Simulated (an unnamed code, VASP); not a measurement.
## One calculation of RbVTe3, two programs

File INCAR:

```
SYSTEM = RbVTe3
PREC = Accurate
ENCUT = 520
EDIFF = 1E-7
ISMEAR = -1
SIGMA = 0.0125
LREAL = .False.
LASPH = .True.
NELM = 150
ALGO = Normal
ISIF = 2
LWAVE = .False.
LCHARG = .False.
ISPIN = 2
MAGMOM = 0.2 0.2 0.2 0.2 0.2 0.2 0.2 0.2 0.2 0.2
LORBIT = 11
LMAXMIX = 4
GGA = PE
NBANDS = 55
```

Contents of KPOINTS:

```
regular mesh
0
Gamma
  3 3 3
  0 0 0
```

POSCAR

```
RbVTe3
1.0
    7.3283000000      0.0000000000      0.0000000000
   -3.6641500000      6.3464990000      0.0000000000
    0.0000000000      0.0000000000      6.2203770000
Rb Te V
2 6 2
Direct
    0.3333000000      0.6667000000      0.7500000000
    0.6666000000      0.3333000000      0.2500000000
    0.1640000000      0.3280000000      0.2500000000
    0.8360000000      0.1640000000      0.7500000000
    0.6720000000      0.8360000000      0.2500000000
    0.8360000000      0.6720000000      0.7500000000
    0.1640000000      0.8360000000      0.2500000000
    0.3280000000      0.1640000000      0.7500000000
    0.0000000000      0.0000000000      0.0000000000
    0.0000000000      0.0000000000      0.5000000000
```

Input for the unnamed code:

```yaml
crystal:
  lattice:
    - [7.3283, 0.0, 0.0]
    - [-3.66415, 6.346499, 0.0]
    - [0.0, 0.0, 6.220377]
  atoms:
    - { symbol: Rb, position: [0.3333, 0.6667, 0.75], spin: 0.2 }
    - { symbol: Rb, position: [0.6666, 0.3333, 0.25], spin: 0.2 }
    - { symbol: Te, position: [0.164, 0.328, 0.25], spin: 0.2 }
    - { symbol: Te, position: [0.836, 0.164, 0.75], spin: 0.2 }
    - { symbol: Te, position: [0.672, 0.836, 0.25], spin: 0.2 }
    - { symbol: Te, position: [0.836, 0.672, 0.75], spin: 0.2 }
    - { symbol: Te, position: [0.164, 0.836, 0.25], spin: 0.2 }
    - { symbol: Te, position: [0.328, 0.164, 0.75], spin: 0.2 }
    - { symbol: V, position: [0.0, 0.0, 0.0], spin: 0.2 }
    - { symbol: V, position: [0.0, 0.0, 0.5], spin: 0.2 }
  symmetry: { tolerance: 0.0003 }
kpoints:
  mp_grid: { grid: [3, 3, 3], shift: [0, 0, 0] }
magnetization:
  spin_polarized: true
scf:
  occupations: { method: fermi_dirac, width: 0.0125 }
hamiltonian:
  pseudopotentials: { kind: paw }
  xc: pbe
basis:
  ecutwfc: 420
output:
  forces: true
  stress: true
  eigenvalues: true
```

Alike in both runs: task single point; functional PBE; k mesh 3 × 3 × 3; occupations fermi-dirac, width 0.0125 eV; collinear spin.

```csv
,VASP,unnamed code
version,VASP 6.6.1,unnamed code
potentials or method,"VASP PAW PBE potentials, release 64 (Rb_sv, Te, V_sv)",PAW plane waves
plane-wave cutoff (eV),520,420
valence electrons in the cell,80,140
```

The unnamed code gave:

| Quantity | Value |
| --- | --- |
| gap on the k mesh at the Fermi level (eV) | none |
| pressure (GPa) | 6.2 |
| traceless stress, the component that is largest in VASP (GPa) | -0.82 |
| rms of the force components (eV/Å) | 0.538 |
| net moment per atom (μB) | 0.15 |
| size of the moment on the site where the two differ most (μB) | 1.05 |

**Question.** Estimate VASP's values.

**Answer.** gap on the k mesh at the Fermi level (eV): none; pressure (GPa): 6.2; traceless stress, the component that is largest in VASP (GPa): -0.82; rms of the force components (eV/Å): 0.540; net moment per atom (μB): 0.15; size of the moment on the site where the two differ most (μB): 1.10.

Site moments also hang on the region over which each program counts them. Atom by atom the forces differ by 0.001 eV/Å (rms over components). A gap of «none» marks a metal or a gap that the smearing closes. VASP's potentials hold 80 valence electrons a cell and the unnamed code's 140, so a difference there can come from the potentials and not from the codes. The unnamed code's warnings: structure snapped to symmetry.

Neither program's run includes spin-orbit coupling.
